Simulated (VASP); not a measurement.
# GaH4C16 in VASP: single point with LDA

Aim: the single point of GaH4C16 with LDA.

Everything below comes from runs of VASP 6.6.1. Logs are shortened: lines on timing, memory, paths and dates and some standing lists are left out, and cuts for length are marked.

## (1) The cell of the first run

The cell holds a slab with vacuum, 21 atoms: a = 5.049 Å, b = 5.049 Å, c = 16.676 Å, α = 90.00°, β = 90.00°, γ = 60.00°.

## (2) Single point, LDA, collinear spin

INCAR

```
PREC = Accurate
ENCUT = 520
EDIFF = 1E-6
ISMEAR = 0
SIGMA = 0.05
LREAL = F
LASPH = T
NELM = 200
ALGO = Normal
ISIF = 2
LWAVE = F
LCHARG = F
ISPIN = 2
MAGMOM = 0 0 0 0 0 0 0 0 0 0 0 0 0 0 0 0 0 0 0 0.28 0
LORBIT = 11
NBANDS = 60
GGA_COMPAT = F
NELMDL = -8
```

KPOINTS

```
regular mesh
0
Gamma
  3 3 1
```

POSCAR

```
GaH4C16
1.0
    5.0487420000      0.0000000000      0.0000000000
    2.5243710000      4.3723390000      0.0000000000
    0.0000000000      0.0000000000     16.6764260000
H C Ga
4 16 1
Direct
    0.1666667848      0.1666666285      0.0599648870
    0.6666667848      0.1666666285      0.0599648870
    0.1666666285      0.6666667429      0.0599648870
    0.6666666285      0.6666667429      0.0599648870
    0.1666667848      0.1666666285      0.1259263226
    0.6666667848      0.1666666285      0.1259263226
    0.1666666285      0.6666667429      0.1259263226
    0.6666666285      0.6666667429      0.1259263226
   -0.1666666285      0.3333332571      0.1568253294
    0.3333333715      0.3333332571      0.1568253294
   -0.1666667848      0.8333333715      0.1568253294
    0.3333332152      0.8333333715      0.1568253294
   -0.1666811078      0.3333261671      0.2548760748
    0.3337418773      0.3325824004      0.2500223969
   -0.1674077758      0.8337224081      0.2500180794
    0.3336873644      0.8336585978      0.2499992504
    0.0001079039     -0.0002728517      0.2780080696
    0.5000016584     -0.0000144088      0.2701873891
    0.0001296927      0.5001048638      0.2780451879
    0.4997458637      0.5000881679      0.2780102283
    0.1667048094      0.6666482174      0.3686262872
```

Potentials or basis: VASP PAW LDA potentials, release 64 (H, C, Ga_d).

The run is started by

```console
> cat potpaw_LDA.64/H/POTCAR potpaw_LDA.64/C/POTCAR potpaw_LDA.64/Ga_d/POTCAR > POTCAR
> mpirun -np 1 vasp_std > vasp.out
```

OUTCAR:

```text
PREC = Accurate
   ENCUT = 520
   EDIFF = 1E-6
   ISMEAR = 0
   LREAL = F
   LASPH = T
   NELM = 200
   ISIF = 2
   ISPIN = 2
   LORBIT = 11
   NELMDL = -8

 ion  position               nearest neighbor table
   1  0.167  0.167  0.060-   5 1.10
   2  0.667  0.167  0.060-   6 1.10
   3  0.167  0.667  0.060-   7 1.10
   4  0.667  0.667  0.060-   8 1.10
   5  0.167  0.167  0.126-   1 1.10  10 1.55  12 1.55   9 1.55
   6  0.667  0.167  0.126-   2 1.10   9 1.55  11 1.55  10 1.55
   7  0.167  0.667  0.126-   3 1.10  12 1.55  11 1.55  10 1.55
   8  0.667  0.667  0.126-   4 1.10  11 1.55  12 1.55   9 1.55
   9  0.833  0.333  0.157-   6 1.55   5 1.55   8 1.55  13 1.64
  10  0.333  0.333  0.157-   5 1.55   6 1.55   7 1.55  14 1.55
  11  0.833  0.833  0.157-   8 1.55   6 1.55   7 1.55  15 1.55
  12  0.333  0.833  0.157-   7 1.55   5 1.55   8 1.55  16 1.55
  13  0.833  0.333  0.255-  20 1.51  17 1.51  19 1.51   9 1.64
  14  0.334  0.333  0.250-  18 1.49  20 1.53  19 1.53  10 1.55  21 2.46
  15  0.833  0.834  0.250-  18 1.49  17 1.53  19 1.53  11 1.55  21 2.46
  16  0.334  0.834  0.250-  18 1.49  20 1.53  17 1.53  12 1.55  21 2.46
  17  0.000  1.000  0.278-  13 1.51  15 1.53  16 1.53  21 2.10
  18  0.500  1.000  0.270-  15 1.49  14 1.49  16 1.49
  19  0.000  0.500  0.278-  13 1.51  14 1.53  15 1.53  21 2.10
  20  0.500  0.500  0.278-  13 1.51  14 1.53  16 1.53  21 2.10
  21  0.167  0.667  0.369-  19 2.10  20 2.10  17 2.10  14 2.46  16 2.46  15 2.46

  LATTYP: Found a hexagonal cell.
 ALAT       =     5.0487421480
 C/A-ratio  =     3.3030853055

  Lattice vectors:

 A1 = (  -2.5243710000,  -4.3723390000,   0.0000000000)
 A2 = (   5.0487420000,   0.0000000000,   0.0000000000)
 A3 = (   0.0000000000,   0.0000000000,  16.6764260000)

Analysis of symmetry for initial positions (statically):
=====================================================================
 Subroutine PRICEL returns:
 Original cell was already a primitive cell.

 Routine SETGRP: Setting up the symmetry group for a
 hexagonal supercell.

 Subroutine GETGRP returns: Found  1 space group operations
 (whereof  1 operations were pure point group operations)
 out of a pool of 24 trial point group operations.

The static configuration has the point symmetry C_1 .

Analysis of symmetry for dynamics (positions and initial velocities):
=====================================================================
 Subroutine PRICEL returns:
 Original cell was already a primitive cell.

 Routine SETGRP: Setting up the symmetry group for a
 hexagonal supercell.

 Subroutine GETGRP returns: Found  1 space group operations
 (whereof  1 operations were pure point group operations)
 out of a pool of 24 trial point group operations.

The dynamic configuration has the point symmetry C_1 .

Analysis of structural, dynamic, and magnetic symmetry:
=====================================================================
 Subroutine PRICEL returns:
 Original cell was already a primitive cell.

 Routine SETGRP: Setting up the symmetry group for a
 hexagonal supercell.

 Subroutine GETGRP returns: Found  1 space group operations
 (whereof  1 operations were pure point group operations)
 out of a pool of 24 trial point group operations.

The overall configuration has the point symmetry C_1 .

 Subroutine INISYM returns: Found  1 space group operations
 (whereof  1 operations are pure point group operations),
 and found     1 'primitive' translations

----------------------------------------------------------------------------------------

                                     Primitive cell

  volume of cell :     368.1290

  direct lattice vectors                    reciprocal lattice vectors
     5.048742000  0.000000000  0.000000000     0.198069143 -0.114355268  0.000000000
     2.524371000  4.372339000  0.000000000     0.000000000  0.228710537  0.000000000
     0.000000000  0.000000000 16.676426000     0.000000000  0.000000000  0.059964887

  length of vectors
     5.048742000  5.048742148 16.676426000     0.228710544  0.228710537  0.059964887

[... 75 lines left out ...]
  0.000000  0.000000  0.000000      1.000000
  0.333333  0.000000  0.000000      2.000000
  0.333333  0.333333  0.000000      2.000000
  0.000000  0.333333  0.000000      2.000000
 -0.333333  0.333333  0.000000      2.000000
   k-points           NKPTS =      5   k-points in BZ     NKDIM =      5   number of bands    NBANDS=     60
   number of dos      NEDOS =    301   number of ions     NIONS =     21
   total plane-waves  NPLWV = 201600
   dimension x,y,z NGX =    40 NGY =   40 NGZ =  126
   dimension x,y,z NGXF=    80 NGYF=   80 NGZF=  252
   ions per type =               4  16   1
   NGX,Y,Z   is equivalent  to a cutoff of  13.17, 13.17, 12.56 a.u.
   NGXF,Y,Z  is equivalent  to a cutoff of  26.34, 26.34, 25.12 a.u.
 SYSTEM =  unknown system
   PREC   = accura    normal or accurate (medium, high low for compatibility)
   ISTART =      0    job   : 0-new  1-cont  2-samecut
   ICHARG =      2    charge: 1-file 2-atom 10-const
   ISPIN  =      2    spin polarized calculation?
   LNONCOLLINEAR =      F non collinear calculations
   LSORBIT =      F    spin-orbit coupling
   LASPH  =      T    aspherical Exc in radial PAW
   ENCUT  =  520.0 eV  38.22 Ry    6.18 a.u.   9.39  9.39 31.01*2*pi/ulx,y,z
   NELM   =    200;   NELMIN=  2; NELMDL= -8     # of ELM steps
   EDIFF  = 0.1E-05   stopping-criterion for ELM
   LREAL  =      F    real-space projection
[... 7 lines left out ...]
   TEBEG  =    0.0;   TEEND  =   0.0 temperature during run
   PSTRESS=    0.0 pullay stress
   NELECT =      81.0000    total number of electrons
   NUPDOWN=      -1.0000    fix difference up-down
   EMIN   =  10.00;   EMAX   =-10.00  energy-range for DOS
   EFERMI =   0.00;   METHOD = LEGACY
   ISMEAR =     0;   SIGMA  =   0.05  broadening in eV -4-tet -1-fermi 0-gaus
   EFERMI_NEDOS =   21; number of points for ismear=-14 and -15
   IALGO  =     38    algorithm
   IMIX   =      4    mixing-type and parameters
     AMIX     =   0.40;   BMIX     =  1.00
     AMIX_MAG =   1.60;   BMIX_MAG =  1.00
  volume/ion in A,a.u.               =      17.53       118.30
  Fermi-wavevector in a.u.,A,eV,Ry     =   0.988333  1.867678 13.290192  0.976802
  Thomas-Fermi vector in A             =   2.119852
   LORBIT       =     11    0 simple, 1 ext, 2 COOP (PROOUT), +10 PAW based schemes
   GGA     = CA    functional components
   LHFCALC =     F    Hartree Fock is set to
   AEXX    =    0.0000 exact exchange contribution
   IVDW    =     0    specifies the selected vdW correction
   LEPSILON=     F    determine dielectric tensor
   LRPA    =     F    only Hartree local field effects (RPA)
 spin polarized calculation
 Gauss-broadening in eV      SIGMA  =   0.05
  energy-cutoff  :      520.00
  volume of cell :      368.13
 maximum number of plane-waves:      9916
 NGX is ok and might be reduce to    40

 number of electron      81.0000000 magnetization       0.9917497

 Free energy of the ion-electron system (eV)
  ---------------------------------------------------
  ext. energy  EPLUGINS =         0.00000000
  ---------------------------------------------------
  free energy    TOTEN  =      -173.36227989 eV

  energy without entropy =     -173.36160615  energy(sigma->0) =     -173.36194302

 E-fermi :   0.1230     XC(G=0):  -5.3761

 val. band max:        0.0492172281   @ k =  -0.3333   0.3333   0.0000
 cond. band min:       0.1861240620   @ k =   0.0000   0.0000   0.0000
 fundamental gap:      0.1369068340
 Fermi energy:         0.1229590001

 spin component 1

 k-point     1 :       0.0000    0.0000    0.0000
  band No.  band energies     occupation
      1     -20.3448      1.00000
      2     -17.5114      1.00000
      3     -15.2569      1.00000
      4     -15.2568      1.00000
      5     -14.8514      1.00000
      6     -14.5422      1.00000
[... 264 lines left out ...]
     51       6.7297      0.00000
     52       6.9792      0.00000
 Fermi energy:         0.1229590001

 spin component 2

 k-point     1 :       0.0000    0.0000    0.0000
  band No.  band energies     occupation
      1     -20.2772      1.00000
      2     -17.4510      1.00000
      3     -15.2051      1.00000
      4     -15.2049      1.00000
      5     -14.8111      1.00000
      6     -14.4364      1.00000
[... 264 lines left out ...]
     51       6.7576      0.00000
     52       7.0090      0.00000
 [bands above 52 left out]

------------------------ aborting loop because EDIFF is reached ----------------------------------------

  FORCE on cell =-STRESS in cart. coord.  units (eV):
  Direction    XX          YY          ZZ          XY          YZ          ZX
  --------------------------------------------------------------------------------------
  -------------------------------------------------------------------------------------
  Total       -7.2926345     -7.2950286     -1.5025262      0.0002348      0.0086857      0.0060239
  in kB      -31.7391321    -31.7495517     -6.5393208      0.0010218      0.0378022      0.0262174
  external PRESSURE =     -23.3426682 kB  Pullay stress =       0.0000000 kB

 VOLUME and BASIS-vectors are now :
 -----------------------------------------------------------------------------
  energy-cutoff  :      520.00
  volume of cell :      368.13
      direct lattice vectors                 reciprocal lattice vectors
     5.048742000  0.000000000  0.000000000     0.198069143 -0.114355268  0.000000000
     2.524371000  4.372339000  0.000000000     0.000000000  0.228710537  0.000000000
     0.000000000  0.000000000 16.676426000     0.000000000  0.000000000  0.059964887

 POSITION                                       TOTAL-FORCE (eV/Angst)
 -----------------------------------------------------------------------------------
      1.26219      0.72872      1.00000         0.017970     -0.010378     -0.307814
      3.78656      0.72872      1.00000        -0.017955     -0.010392     -0.307829
      2.52437      2.91489      1.00000        -0.000161     -0.000132     -0.276975
      5.04874      2.91489      1.00000         0.000018      0.020721     -0.307854
      1.26219      0.72872      2.10000        -0.122868      0.071274      1.797440
      3.78656      0.72872      2.10000         0.122890      0.071001      1.797242
[... 13 lines left out ...]
      3.78550      2.18655      4.63622         0.011873     -0.000609      0.039657
      2.52452      2.91481      6.14737         0.000013      0.001111      0.044248
 -----------------------------------------------------------------------------------
    total drift:                               -0.000006     -0.000002      0.000709

  FREE ENERGIE OF THE ION-ELECTRON SYSTEM (eV)
  ---------------------------------------------------
  free  energy   TOTEN  =      -173.3622798914 eV

  energy  without entropy=     -173.3616061479  energy(sigma->0) =     -173.36194302

 total charge

# of ion       s       p       d       tot
------------------------------------------
    1        0.632   0.044   0.000   0.676
    2        0.632   0.044   0.000   0.676
    3        0.631   0.044   0.000   0.676
    4        0.632   0.044   0.000   0.676
    5        0.828   1.761   0.000   2.589
    6        0.828   1.761   0.000   2.589
[... 13 lines left out ...]
   20        0.827   1.703   0.000   2.531
   21        1.026   0.604  10.030  11.660
--------------------------------------------------
tot         16.758  28.497  10.030  55.285

 magnetization (x)

# of ion       s       p       d       tot
------------------------------------------
    1        0.001   0.000   0.000   0.001
    2        0.001   0.000   0.000   0.001
    3        0.003   0.000   0.000   0.003
    4        0.001   0.000   0.000   0.001
    5       -0.000  -0.001   0.000  -0.001
    6       -0.000  -0.001   0.000  -0.001
[... 13 lines left out ...]
   20        0.002   0.012   0.000   0.014
   21        0.000   0.026   0.002   0.028
--------------------------------------------------
tot          0.049   0.468   0.002   0.519
```

Wall time 8.9 min (1 thread of Oxide Virtual Turin-like, shared host); peak memory 0.45 GiB.

What came out:

| Quantity | Value |
| --- | --- |
| Free energy | -173.3623 eV |
| Largest force | 1.834 eV/Å |
| Band gap on the k mesh | 0.14 eV (least direct gap 0.85 eV) |
| Net moment | 0.99 μB per cell |
| Site moments | H +0.00; C -0.00, +0.02, +0.00, +0.03, +0.01, +0.37 (each value once); Ga +0.03 μB |
| Valence electrons inside the program's atomic spheres | H 0.68; C 2.59, 2.52, 2.54, 2.58, 2.53 (each value once); Ga 11.66 |

Forces in eV/Å, atoms in the order of the input:
```
H    0.018 -0.010 -0.308
H   -0.018 -0.010 -0.308
H    0.000  0.000 -0.277
H    0.000  0.021 -0.308
C   -0.123  0.071  1.797
C    0.123  0.071  1.797
C    0.000  0.000  1.776
C    0.000 -0.142  1.797
C    0.001  0.001 -0.699
C   -0.001  0.104 -1.826
C    0.089 -0.053 -1.827
C   -0.091 -0.053 -1.831
C    0.005 -0.001 -0.005
C   -0.011  0.002  0.016
C   -0.002 -0.010  0.018
C    0.003  0.004  0.024
C    0.004  0.011  0.040
C   -0.003 -0.002  0.010
C   -0.007 -0.002  0.028
C    0.012 -0.001  0.040
Ga   0.000  0.001  0.044
```

Levels at points of the mesh, in eV from the valence-band top:
Spin up:
| k point | band 37 | band 38 | band 39 | band 40 | band 41 | band 42 | band 43 | band 44 | band 45 | band 46 |
| --- | --- | --- | --- | --- | --- | --- | --- | --- | --- | --- |
| (0.00, 0.00, 0.00) | -0.97 | -0.97 | -0.84 | -0.84 | -0.71 | 0.84 | 2.75 | 4.00 | 4.64 | 4.82 |
Spin down:
| k point | band 36 | band 37 | band 38 | band 39 | band 40 | band 41 | band 42 | band 43 | band 44 | band 45 |
| --- | --- | --- | --- | --- | --- | --- | --- | --- | --- | --- |
| (0.00, 0.00, 0.00) | -2.29 | -0.93 | -0.93 | -0.79 | -0.79 | 0.14 | 1.04 | 2.82 | 4.03 | 4.70 |

Caveat: the k points lie up to 0.48 Å⁻¹ apart; there is no dipole correction, which matters where the two faces differ.
